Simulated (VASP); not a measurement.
# ZrBr5 (P6/mmm) in VASP: single point with PBE

Aim: the single point of ZrBr5 with PBE.

All numbers are computed with VASP 6.6.1; they aren't measurements. Logs are shortened: lines on timing, memory, paths and dates and some standing lists are left out, and cuts for length are marked.

## 1. The cell of the first run

Symmetry: P6/mmm, No. 191, hexagonal system. Conventional cell: a = 5.493 Å, b = 5.493 Å, c = 7.950 Å, α = 90.00°, β = 90.00°, γ = 120.00°. Zr (site symmetry 6/mmm) has 6 Br at 3.17 Å within 4.2 Å. Br (site symmetry mmm) has 4 Br at 2.75 Å within 3.6 Å. Within 4.3 Å of Br (site symmetry -6m2) lie 9 Br at 3.17 to 4.28 Å and 3 Zr at 3.17 Å.

The cell was generated, and may not be a known phase.

## 2. Single point, PBE, collinear spin

File INCAR:

```
SYSTEM = ZrBr5
  PREC = Accurate
  ENCUT = 520
  EDIFF = 1E-6
  ISMEAR = 0
  SIGMA = 0.1
  LREAL = .False.
  LASPH = .True.
  NELM = 150
  ALGO = Normal
  ISIF = 2
  LWAVE = .False.
  LCHARG = .False.
  ISPIN = 2
  MAGMOM = 1.96 0.32 0.32 0.32 0 0
  LORBIT = 11
  LMAXMIX = 4
  GGA = PE
  NBANDS = 36
```

File KPOINTS:

```
regular mesh
0
Gamma
  6 6 8
  0 0 0
```

File POSCAR:

```
ZrBr5
1.0
    5.4929789070      0.0000000000      0.0000000000
   -2.7464894535      4.7570592759      0.0000000000
    0.0000000000      0.0000000000      7.9503923682
Zr Br
1 5
Direct
    0.0000000000      0.0000000000      0.0000000000
    0.5000000000      0.0000000000      0.5000000000
    0.5000000000      0.5000000000      0.5000000000
    0.0000000000      0.5000000000      0.5000000000
    0.3333333333      0.6666666667      0.0000000000
    0.6666666667      0.3333333333      0.0000000000
```

Potentials or basis: VASP PAW PBE potentials, release 64 (Zr_sv, Br).

Command:

```bash
$ cat potpaw_PBE.64/Zr_sv/POTCAR potpaw_PBE.64/Br/POTCAR > POTCAR
$ mpirun -np 1 vasp_std > vasp.out
```

OUTCAR:

```text
SYSTEM = ZrBr5
   PREC = Accurate
   ENCUT = 520
   EDIFF = 1E-6
   ISMEAR = 0
   LREAL = .False.
   LASPH = .True.
   NELM = 150
   ISIF = 2
   ISPIN = 2
   LORBIT = 11
   GGA = PE

 ion  position               nearest neighbor table
   1  0.000  0.000  0.000-   5 3.17   6 3.17   5 3.17   6 3.17   6 3.17   5 3.17
   2  0.500  0.000  0.500-   3 2.75   4 2.75   3 2.75   4 2.75
   3  0.500  0.500  0.500-   2 2.75   2 2.75   4 2.75   4 2.75
   4  0.000  0.500  0.500-   2 2.75   2 2.75   3 2.75   3 2.75
   5  0.333  0.667  0.000-   1 3.17   1 3.17   1 3.17
   6  0.667  0.333  0.000-   1 3.17   1 3.17   1 3.17

  LATTYP: Found a hexagonal cell.
 ALAT       =     5.4929789070
 C/A-ratio  =     1.4473735477

  Lattice vectors:

 A1 = (   5.4929789070,   0.0000000000,   0.0000000000)
 A2 = (  -2.7464894535,   4.7570592759,   0.0000000000)
 A3 = (   0.0000000000,   0.0000000000,   7.9503923682)

Analysis of symmetry for initial positions (statically):
=====================================================================
 Subroutine PRICEL returns:
 Original cell was already a primitive cell.

 Routine SETGRP: Setting up the symmetry group for a
 hexagonal supercell.

 Subroutine GETGRP returns: Found 24 space group operations
 (whereof 24 operations were pure point group operations)
 out of a pool of 24 trial point group operations.

The static configuration has the point symmetry D_6h.

Analysis of symmetry for dynamics (positions and initial velocities):
=====================================================================
 Subroutine PRICEL returns:
 Original cell was already a primitive cell.

 Routine SETGRP: Setting up the symmetry group for a
 hexagonal supercell.

 Subroutine GETGRP returns: Found 24 space group operations
 (whereof 24 operations were pure point group operations)
 out of a pool of 24 trial point group operations.

The dynamic configuration has the point symmetry D_6h.

Analysis of structural, dynamic, and magnetic symmetry:
=====================================================================
 Subroutine PRICEL returns:
 Original cell was already a primitive cell.

 Routine SETGRP: Setting up the symmetry group for a
 hexagonal supercell.

 Subroutine GETGRP returns: Found 24 space group operations
 (whereof 24 operations were pure point group operations)
 out of a pool of 24 trial point group operations.

The overall configuration has the point symmetry D_6h.

 Subroutine INISYM returns: Found 24 space group operations
 (whereof 24 operations are pure point group operations),
 and found     1 'primitive' translations

----------------------------------------------------------------------------------------

                                     Primitive cell

  volume of cell :     207.7471

  direct lattice vectors                    reciprocal lattice vectors
     5.492978907  0.000000000  0.000000000     0.182050581  0.105106952  0.000000000
    -2.746489454  4.757059276  0.000000000     0.000000000  0.210213904  0.000000000
     0.000000000  0.000000000  7.950392368     0.000000000  0.000000000  0.125779956

  length of vectors
     5.492978907  5.492978907  7.950392368     0.210213904  0.210213904  0.125779956

  position of ions in fractional coordinates (direct lattice)
     0.000000000  0.000000000  0.000000000
     0.500000000  0.000000000  0.500000000
     0.500000000  0.500000000  0.500000000
     0.000000000  0.500000000  0.500000000
     0.333333333  0.666666667  0.000000000
     0.666666667  0.333333333  0.000000000

  ion indices of the primitive-cell ions
   primitive index   ion index
                 1           1
                 2           2
                 3           3
                 4           4
                 5           5
                 6           6

----------------------------------------------------------------------------------------

 KPOINTS: regular mesh

Automatic generation of k-mesh.
 Grid dimensions read from file:
 generate k-points for:    6    6    8

 Generating k-lattice:
[... 24 lines left out ...]
  0.333333  0.166667  0.000000     12.000000
[... 16 lines left out ...]
  0.166667  0.000000  0.375000     12.000000
  0.333333  0.000000  0.375000     12.000000
 [... further k-points ...]
   k-points           NKPTS =     35   k-points in BZ     NKDIM =     35   number of bands    NBANDS=     36
   number of dos      NEDOS =    301   number of ions     NIONS =      6
   total plane-waves  NPLWV = 105840
   dimension x,y,z NGX =    42 NGY =   42 NGZ =   60
   dimension x,y,z NGXF=    84 NGYF=   84 NGZF=  120
   ions per type =               1   5
   NGX,Y,Z   is equivalent  to a cutoff of  12.71, 12.71, 12.55 a.u.
   NGXF,Y,Z  is equivalent  to a cutoff of  25.42, 25.42, 25.09 a.u.
 SYSTEM =  ZrBr5
   PREC   = accura    normal or accurate (medium, high low for compatibility)
   ISTART =      0    job   : 0-new  1-cont  2-samecut
   ICHARG =      2    charge: 1-file 2-atom 10-const
   ISPIN  =      2    spin polarized calculation?
   LNONCOLLINEAR =      F non collinear calculations
   LSORBIT =      F    spin-orbit coupling
   LASPH  =      T    aspherical Exc in radial PAW
   ENCUT  =  520.0 eV  38.22 Ry    6.18 a.u.  10.21 10.21 14.78*2*pi/ulx,y,z
   NELM   =    150;   NELMIN=  2; NELMDL= -5     # of ELM steps
   EDIFF  = 0.1E-05   stopping-criterion for ELM
   LREAL  =      F    real-space projection
   EDIFFG = 0.1E-04   stopping-criterion for IOM
   NSW    =      0    number of steps for IOM
   IBRION =     -1    ionic relax: 0-MD 1-quasi-New 2-CG
   NFREE  =      0    steps in history (QN), initial steepest desc. (CG)
   ISIF   =      2    stress and relaxation
   ISYM   =      2    0-nonsym 1-usesym 2-fastsym
   POTIM  = 0.5000    time-step for ionic-motion
   TEBEG  =    0.0;   TEEND  =   0.0 temperature during run
   PSTRESS=    0.0 pullay stress
   NELECT =      47.0000    total number of electrons
   NUPDOWN=      -1.0000    fix difference up-down
   EMIN   =  10.00;   EMAX   =-10.00  energy-range for DOS
   EFERMI =   0.00;   METHOD = LEGACY
   ISMEAR =     0;   SIGMA  =   0.10  broadening in eV -4-tet -1-fermi 0-gaus
   EFERMI_NEDOS =   21; number of points for ismear=-14 and -15
   IALGO  =     38    algorithm
   IMIX   =      4    mixing-type and parameters
     AMIX     =   0.40;   BMIX     =  1.00
     AMIX_MAG =   1.60;   BMIX_MAG =  1.00
  volume/ion in A,a.u.               =      34.62       233.66
  Fermi-wavevector in a.u.,A,eV,Ry     =   0.997537  1.885072 13.538892  0.995080
  Thomas-Fermi vector in A             =   2.129700
   LORBIT       =     11    0 simple, 1 ext, 2 COOP (PROOUT), +10 PAW based schemes
   GGA     = PE    functional components
   LHFCALC =     F    Hartree Fock is set to
   AEXX    =    0.0000 exact exchange contribution
   IVDW    =     0    specifies the selected vdW correction
   LEPSILON=     F    determine dielectric tensor
   LRPA    =     F    only Hartree local field effects (RPA)
 spin polarized calculation
 Gauss-broadening in eV      SIGMA  =   0.10
  energy-cutoff  :      520.00
  volume of cell :      207.75
 maximum number of plane-waves:      5634
 NGX is ok and might be reduce to    42

 number of electron      47.0000000 magnetization       1.8073106

 Free energy of the ion-electron system (eV)
  ---------------------------------------------------
  ext. energy  EPLUGINS =         0.00000000
  ---------------------------------------------------
  free energy    TOTEN  =       -16.48345905 eV

  energy without entropy =      -16.44025546  energy(sigma->0) =      -16.46185726

 E-fermi :   2.0980     XC(G=0):  -7.9165

 val. band max:        2.0976374318   @ k =   0.1667   0.0000   0.1250
 cond. band min:       2.1014828453   @ k =   0.3333   0.1667   0.5000
 fundamental gap:      0.0038454135
 Fermi energy:         2.0980045207

 spin component 1

 k-point     1 :       0.0000    0.0000    0.0000
  band No.  band energies     occupation
      1     -48.8606      1.00000
      2     -26.9362      1.00000
      3     -26.9362      1.00000
      4     -26.7650      1.00000
      5     -15.0677      1.00000
      6     -13.9412      1.00000
[... 901 lines left out ...]
     34       8.3979      0.00000
     35       8.8854      0.00000

 [... further k-points ...]

 spin component 2

 k-point     1 :       0.0000    0.0000    0.0000
  band No.  band energies     occupation
      1     -48.0636      1.00000
      2     -26.1994      1.00000
      3     -26.1994      1.00000
      4     -25.4253      1.00000
      5     -15.0545      1.00000
      6     -13.9858      1.00000
[... 901 lines left out ...]
     34       8.4746      0.00000
     35       8.8822      0.00000

 [... further k-points ...]

 [bands above 35 left out]

------------------------ aborting loop because EDIFF is reached ----------------------------------------

  FORCE on cell =-STRESS in cart. coord.  units (eV):
  Direction    XX          YY          ZZ          XY          YZ          ZX
  --------------------------------------------------------------------------------------
  -------------------------------------------------------------------------------------
  Total       -0.8761958     -0.8761958      0.2210524      0.0000000      0.0000000     -0.0000000
  in kB       -6.7573540     -6.7573540      1.7047891      0.0000000      0.0000000     -0.0000000
  external PRESSURE =      -3.9366396 kB  Pullay stress =       0.0000000 kB

 VOLUME and BASIS-vectors are now :
 -----------------------------------------------------------------------------
  energy-cutoff  :      520.00
  volume of cell :      207.75
      direct lattice vectors                 reciprocal lattice vectors
     5.492978907  0.000000000  0.000000000     0.182050581  0.105106952  0.000000000
    -2.746489454  4.757059276  0.000000000     0.000000000  0.210213904  0.000000000
     0.000000000  0.000000000  7.950392368     0.000000000  0.000000000  0.125779956

 POSITION                                       TOTAL-FORCE (eV/Angst)
 -----------------------------------------------------------------------------------
      0.00000      0.00000      0.00000         0.000000      0.000000     -0.000000
      2.74649      0.00000      3.97520         0.000000      0.000000     -0.000000
      1.37324      2.37853      3.97520         0.000000      0.000000     -0.000000
     -1.37324      2.37853      3.97520         0.000000      0.000000     -0.000000
     -0.00000      3.17137      0.00000         0.000000      0.000000      0.000000
      2.74649      1.58569      0.00000        -0.000000      0.000000     -0.000000
 -----------------------------------------------------------------------------------
    total drift:                               -0.000000     -0.000000      0.000000

  FREE ENERGIE OF THE ION-ELECTRON SYSTEM (eV)
  ---------------------------------------------------
  free  energy   TOTEN  =       -16.4834590548 eV

  energy  without entropy=      -16.4402554607  energy(sigma->0) =      -16.46185726

 total charge

# of ion       s       p       d       tot
------------------------------------------
    1        2.105   5.901   1.516   9.522
    2        1.655   3.061   0.042   4.758
    3        1.655   3.061   0.042   4.758
    4        1.655   3.061   0.042   4.758
    5        1.616   3.192   0.016   4.824
    6        1.616   3.192   0.016   4.824
--------------------------------------------------
tot         10.302  21.468   1.674  33.443

 magnetization (x)

# of ion       s       p       d       tot
------------------------------------------
    1        0.054   0.004   1.170   1.228
    2        0.001   0.013   0.000   0.014
    3        0.001   0.013   0.000   0.014
    4        0.001   0.013   0.000   0.014
    5       -0.002  -0.048   0.002  -0.048
    6       -0.002  -0.048   0.002  -0.048
--------------------------------------------------
tot          0.054  -0.054   1.176   1.175
```

Wall time 15 min (1 thread of Oxide Virtual Turin-like, shared host); peak memory 0.59 GiB.

What came out:

* Free energy: -16.4835 eV
* Pressure: -0.4 GPa
* Net moment: 1.81 μB per cell
* Site moments: Zr +1.23; Br +0.01, -0.05 (each value once) μB
* Valence electrons inside the program's atomic spheres: Zr 9.52; Br 4.76, 4.82 (each value once)

Caveat: this functional lacks dispersion, which binds layers or chains, so the pressure and a relaxed spacing across them are unreliable.
